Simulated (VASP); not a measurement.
Input of a VASP 6.6.1 run:

Contents of INCAR:

```
SYSTEM = Au
ALGO = Normal ; EDIFF = 1E-7
EDIFFG = -0.01 ; ENCUT = 500
GGA_COMPAT = .FALSE. ; IBRION = 2
ISIF = 8 ; ISMEAR = -1
LASPH = .TRUE. ; LCHARG = .FALSE.
LREAL = .FALSE. ; LWAVE = .FALSE.
NELM = 120 ; NELMIN = 4
NSW = 80 ; PREC = Accurate
SIGMA = 0.1
```

File KPOINTS:

```
k-points
0
G
  5 5 5
  0 0 0
```

Contents of POSCAR:

```
Au
1.0
    4.0700000000      0.0000000000      0.0000000000
    0.0000000000      4.0700000000      0.0000000000
    0.0000000000      0.0000000000      4.0700000000
Au
4
Direct
    0.0000000000      0.0000000000      0.0000000000
    0.0000000000      0.5000000000      0.5000000000
    0.5000000000      0.0000000000      0.5000000000
    0.5000000000      0.5000000000      0.0000000000
```

Potentials or basis: VASP PAW LDA potentials, release 64 (Au).

Launch:

```sh
$ cat potpaw_LDA.64/Au/POTCAR > POTCAR
$ mpirun -np 1 vasp_std > vasp.out
```

Problem. What does it give for the relaxed volume?

Solution. 16.69 Å³/atom.

Problem. Estimate the space group after relaxing (to 0.1 Å).

Solution. Fm-3m (No. 225).

Problem. What does it give for the band gap on the k mesh?

Solution. Zero (bands 22 and 23 overlap by 1.33 eV).

Problem. Estimate the relaxed cell.

Solution. a = 4.057 Å, b = 4.057 Å, c = 4.057 Å, α = 90.00°, β = 90.00°, γ = 90.00°.

Final structure:
```xyz
4
Lattice="4.0569 0.0000 0.0000 0.0000 4.0569 0.0000 0.0000 0.0000 4.0569" Properties=species:S:1:pos:R:3 pbc="T T T"
Au    0.0000    0.0000    0.0000
Au    0.0000    2.0284    2.0284
Au    2.0284    0.0000    2.0284
Au    2.0284    2.0284    0.0000
```

Caveat: spin-orbit coupling is left out, which moves the levels of the heavy elements.

Run time: the LDA cell relaxation behind this (4 atoms in its input) needed 30 s of wall time on one MPI rank of Intel Xeon 8481C. The host was shared with other jobs.
